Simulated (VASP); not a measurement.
InSb: single point with r2SCAN

Crystal: InSb.

```
In Sb
1.0
    -0.13719    3.27350    3.27350
     3.27350   -0.13719    3.27350
     3.27350    3.27350   -0.13719
In Sb
1 1
Direct
  0.99674 0.99674 0.99674
  0.25326 0.25326 0.25326
```

This cell differs from its parent crystal: epitaxial 111 strain +4.0%.

| Property | Result |
| --- | --- |
| Program | VASP 6.6.1 |
| Task | single point |
| Functional | r2SCAN |
| Potentials or basis | VASP PAW PBE potentials, release 64 (In_d, Sb) |
| Cutoff | 520 eV |
| k mesh | 6 × 6 × 6 |
| Occupations | fermi-dirac, width 0.02 eV |
| Spin | non-collinear spin, zero start, spin-orbit coupling |
| Starting moments | [[0.0, 0.0, 0.0], [0.0, 0.0, 0.0]] μB |
| Dipole correction | no |
| Further INCAR settings | ALGO = Normal; EDIFF = 1e-06; NBANDS = 30 |

* Pressure: -2.0 GPa
* Net moment: 0.00 μB per cell
* Valence electrons inside the program's atomic spheres: In 11.39; Sb 2.44

Forces on the atoms (eV/Å):
```
In   0.001  0.001  0.001
Sb  -0.001 -0.001 -0.001
```

Stress tensor (GPa, compression positive):
```
-2.05  1.04  1.04
 1.04 -2.05  1.04
 1.04  1.04 -2.05
```

Moments on the atoms (μB; x, y, z):
```
In  0.00 0.00 0.00
Sb  0.00 0.00 0.00
```

It took 11 min on 1 thread of Intel(R) Xeon(R) Platinum 8488C (Sapphire Rapids), with other jobs on the host, peak memory 0.56 GiB.

Caveat: the cell differs from its parent crystal (epitaxial 111 strain +4.0%); the PAW data sets were made with another functional, which shifts forces and pressure a little.
